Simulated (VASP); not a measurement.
## SiSO: single point with LDA

System: SiSO, a slab with vacuum.

```
CELL_PARAMETERS angstrom
2.90295 0.00000 0.00000
-1.45147 2.51403 0.00000
0.00000 0.00000 28.74923
ATOMIC_POSITIONS crystal
Si 0.33333 0.66667 0.31879
O 0.66667 0.33333 0.35357
S 0.66667 0.33333 0.26680
```

```yaml
Program: VASP 6.6.1
Task: single point
Functional: LDA
Potentials_or_basis: VASP PAW LDA potentials, release 64 (Si, O_h, S)
Cutoff: 1000 eV
k_mesh: 12 × 12 × 1
Occupations: fermi-dirac, width 0.02 eV
Spin: no spin polarisation
Dipole_correction: yes
Further_INCAR_settings: ALGO = Normal; EDIFF = 1e-06; NBANDS = 15; NELMDL = -8
```

```json
{
  "Largest force": "0.073 eV/Å",
  "Band gap on the k mesh": "zero (filled and empty bands touch)"
}
```

Forces in eV/Å, atoms in the order of the input:
```
Si   0.000  0.000 -0.073
O    0.000  0.000  0.048
S    0.000  0.000  0.025
```

Levels at points of the mesh, in eV from the Fermi level:
| k point | band 5 | band 6 | band 7 | band 8 | band 9 | band 10 | band 11 | band 12 |
| --- | --- | --- | --- | --- | --- | --- | --- | --- |
| (0.00, 0.00, 0.00) | -5.37 | -4.19 | -0.39 | 0.00 | 0.00 | 3.77 | 4.65 | 5.01 |
| (0.50, 0.00, 0.00) | -6.64 | -6.49 | -2.57 | -2.32 | 0.13 | 0.67 | 4.52 | 6.38 |

Wall time 8.3 min on 1 thread of Intel(R) Xeon(R) Platinum 8259CL CPU @ 2.50GHz (Skylake/Cascade Lake), with other jobs on the host, peak memory 0.54 GiB.
